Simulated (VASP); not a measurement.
# GaSb (F-43m) in VASP: further runs, part 2 of 2

VASP 6.6.1. The steps go on from the part before.

## (3) Elastic constants, PBE

This run uses another cell than the first one, of 25.41 Å³/atom.

Contents of INCAR:

```
PREC = Accurate
ENCUT = 600
EDIFF = 1E-8
ISMEAR = 0
SIGMA = 0.01
LREAL = False
LASPH = True
NELM = 80
ALGO = Normal
ISIF = 3
LWAVE = False
LCHARG = True
GGA = PE
NBANDS = 16
IBRION = 6
NFREE = 2
POTIM = 0.015
NSW = 1
```

Contents of KPOINTS:

```
regular mesh
0
Gamma
  12 12 12
```

Contents of POSCAR:

```
GaSb
1.0
    0.0000000000      2.9399496928      2.9399496928
    2.9399496928      0.0000000000      2.9399496928
    2.9399496928      2.9399496928      0.0000000000
Ga Sb
1 1
Direct
    0.0000000000      0.0000000000      0.0000000000
    0.7500000000      0.7500000000      0.7500000000
```

Potentials or basis: VASP PAW PBE potentials, release 64 (Ga_d, Sb).

Launch:

```
$ cat potpaw_PBE.64/Ga_d/POTCAR potpaw_PBE.64/Sb/POTCAR > POTCAR
$ mpirun -np 1 vasp_std > vasp.out
```

OUTCAR:

```text
PREC = Accurate
   ENCUT = 600
   EDIFF = 1E-8
   ISMEAR = 0
   LREAL = False
   LASPH = True
   NELM = 80
   ISIF = 3
   GGA = PE
   IBRION = 6
   NFREE = 2
   POTIM = 0.015
   NSW = 1

 ion  position               nearest neighbor table
   1  0.000  0.000  0.000-   2 2.55   2 2.55   2 2.55   2 2.55
   2  0.750  0.750  0.750-   1 2.55   1 2.55   1 2.55   1 2.55

  LATTYP: Found a face centered cubic cell.
 ALAT       =     5.8798993856

  Lattice vectors:

 A1 = (   0.0000000000,   2.9399496928,   2.9399496928)
 A2 = (   2.9399496928,   0.0000000000,   2.9399496928)
 A3 = (   2.9399496928,   2.9399496928,   0.0000000000)

Analysis of symmetry for initial positions (statically):
=====================================================================
 Subroutine PRICEL returns:
 Original cell was already a primitive cell.

 Routine SETGRP: Setting up the symmetry group for a
 face centered cubic supercell.

 Subroutine GETGRP returns: Found 24 space group operations
 (whereof 24 operations were pure point group operations)
 out of a pool of 48 trial point group operations.

The static configuration has the point symmetry T_d .

Analysis of symmetry for dynamics (positions and initial velocities):
=====================================================================
 Subroutine PRICEL returns:
 Original cell was already a primitive cell.

[... 821 lines left out ...]
  in kB      111.1042369    111.2183043    111.2183043      0.0000000     -5.8827506      0.0000000
  external PRESSURE =     111.1802818 kB  Pullay stress =       0.0000000 kB
[... 17 lines left out ...]
  FREE ENERGIE OF THE ION-ELECTRON SYSTEM (eV)
  ---------------------------------------------------
  free  energy   TOTEN  =        -7.0981492908 eV

  energy  without entropy=       -7.0981492908  energy(sigma->0) =       -7.09814929

 INTERNAL STRAIN TENSORS FROM STRAINED CELLS
 ============================================

 INTERNAL STRAIN TENSOR FOR ION    1 for displacements in x,y,z  (eV/Angst):
          X           Y           Z          XY          YZ          ZX
  --------------------------------------------------------------------------------
  x    -0.00000    -0.00000     0.00000    -0.00000   -12.45088    -0.00000
  y    -0.00000    -0.00000     0.00000     0.00000     0.00000   -12.45074
  z    -0.00000    -0.00000    -0.00000   -12.45062     0.00000     0.00000

 INTERNAL STRAIN TENSORS FROM DISPLACED ATOMS
 ============================================

 INTERNAL STRAIN TENSOR FOR ION    1 for displacements in x,y,z  (eV/Angst):
          X           Y           Z          XY          YZ          ZX
  --------------------------------------------------------------------------------
  x    -0.00000    -0.00000    -0.00000     0.00000   -12.43950     0.00000
  y    -0.00000    -0.00000    -0.00000     0.00000     0.00000   -12.43950
  z    -0.00000    -0.00000    -0.00000   -12.43950     0.00000     0.00000

 INTERNAL STRAIN TENSOR FOR ION    2 for displacements in x,y,z  (eV/Angst):
          X           Y           Z          XY          YZ          ZX
  --------------------------------------------------------------------------------
  x    -0.00000    -0.00000    -0.00000     0.00000    12.43267     0.00000
  y    -0.00000    -0.00000    -0.00000     0.00000     0.00000    12.43267
  z    -0.00000    -0.00000    -0.00000    12.43267     0.00000     0.00000

 Eigenvectors and eigenvalues of the dynamical matrix
 ----------------------------------------------------

   1 f  =    7.752495 THz    48.710365 2PiTHz  258.595410 cm-1    32.061730 meV
             X         Y         Z           dx          dy          dz
      0.000000  0.000000  0.000000     0.000000   -0.245206   -0.758600
      4.409925  4.409925  4.409925     0.000000    0.185664    0.574394
[... 21 lines left out ...]
   6 f/i=    0.002090 THz     0.013135 2PiTHz    0.069731 cm-1     0.008646 meV
             X         Y         Z           dx          dy          dz
      0.000000  0.000000  0.000000     0.146401    0.523483    0.262549
      4.409925  4.409925  4.409925     0.193351    0.691362    0.346748

--------------------------------------------------------------------------------------------------------

 ELASTIC MODULI CONTR FROM IONIC RELAXATION (kBar)
 Direction    XX          YY          ZZ          XY          YZ          ZX
 --------------------------------------------------------------------------------
 XX          -0.0000     -0.0000     -0.0000      0.0000      0.0000      0.0000
 YY          -0.0000     -0.0000     -0.0000      0.0000      0.0000      0.0000
 ZZ          -0.0000     -0.0000     -0.0000      0.0000      0.0000      0.0000
 XY           0.0000      0.0000      0.0000   -447.1396      0.0000      0.0000
 YZ           0.0000      0.0000      0.0000      0.0000   -447.1396      0.0000
 ZX           0.0000      0.0000      0.0000      0.0000      0.0000   -447.1396
 --------------------------------------------------------------------------------

 TOTAL ELASTIC MODULI (kBar)
 Direction    XX          YY          ZZ          XY          YZ          ZX
 --------------------------------------------------------------------------------
 XX        1099.4086    676.4119    676.4119     -0.0000      0.0000     -0.0000
 YY         676.4119   1099.4086    676.4119     -0.0000      0.0000     -0.0000
 ZZ         676.4119    676.4119   1099.4086      0.0000     -0.0000     -0.0000
 XY          -0.0000     -0.0000      0.0000    430.1043     -0.0000      0.0000
 YZ           0.0000      0.0000     -0.0000     -0.0000    430.1043      0.0000
 ZX          -0.0000     -0.0000     -0.0000      0.0000      0.0000    430.1043
 --------------------------------------------------------------------------------
```

stdout:

```text
POSCAR found type information on POSCAR GaSb
 POSCAR found :  2 types and       2 ions
 scaLAPACK will be used
 LDA part: xc-table for (Slater+PW92), standard interpolation
 POSCAR, INCAR and KPOINTS ok, starting setup
 FFT: planning ... GRIDC
 FFT: planning ... GRID_SOFT
 FFT: planning ... GRID
 WAVECAR not read
 entering main loop
 Found     2 degrees of freedom:
 Adding 6 more for cell shape distortion
 Finite differences POTIM= 0.01500 DOF=   8
 bond charge predicted
 Finite differences progress:
 bond charge predicted
 Finite differences progress:
 bond charge predicted
 Finite differences progress:
 bond charge predicted
 Finite differences progress:
 bond charge predicted
 Finite differences progress:
 bond charge predicted
 Finite differences progress:
 bond charge predicted
 Finite differences progress:
 bond charge predicted
 Finite differences progress:
 bond charge predicted
 Finite differences progress:
 bond charge predicted
 Finite differences progress:
 bond charge predicted
 Finite differences progress:
 bond charge predicted
 Finite differences progress:
 bond charge predicted
 Finite differences progress:
 bond charge predicted
 Finite differences progress:
 bond charge predicted
 Finite differences progress:
 bond charge predicted
 Finite differences progress:
```

It took 24 min on 1 thread of Intel Xeon 6975P-C (Granite Rapids), shared host; peak memory 0.82 GiB.

Results:

* Elastic constants C11, C12, C44: 121, 79, 43 GPa
* Voigt bulk modulus: 93 GPa
* Highest phonon frequency at Γ, LO-TO splitting left out: 259 cm⁻¹

Phonon frequencies in cm⁻¹ (negative: imaginary):
```csv
q point,frequencies
"(0.000, 0.000, 0.000)",0 0 0 259 259 259
```

Elastic tensor in Voigt notation (GPa, in the Cartesian axes of the cell as first typed):
```
121  79  79   0   0   0
 79 121  79   0   0   0
 79  79 121   0   0   0
  0   0   0  43   0   0
  0   0   0   0  43   0
  0   0   0   0   0  43
```

Clamped-ion elastic tensor (GPa):
```
121  79  79   0   0   0
 79 121  79   0   0   0
 79  79 121   0   0   0
  0   0   0  88   0   0
  0   0   0   0  88   0
  0   0   0   0   0  88
```

Pressure term: the cell is under a pressure of 11.1 GPa, the mean of the first three numbers on the first "in kB" line of OUTCAR. That line isn't among those quoted here. By the convention of its IBRION = 6 tables, VASP leaves the pressure out of the nine constants of the upper-left block (C11, C12, …, C33). The slopes of stress against strain, which give the moduli and decide stability, include it. So 11.1 GPa was added to those nine, and the others, such as C44, are unchanged. That makes C11 121 GPa in place of 110, and the Voigt bulk modulus 93 GPa in place of 82. The table in the OUTCAR excerpt is as VASP printed it.

Caveat: the cell is under stress, which shifts elastic constants; spin-orbit coupling is left out, which moves the levels of the heavy elements.
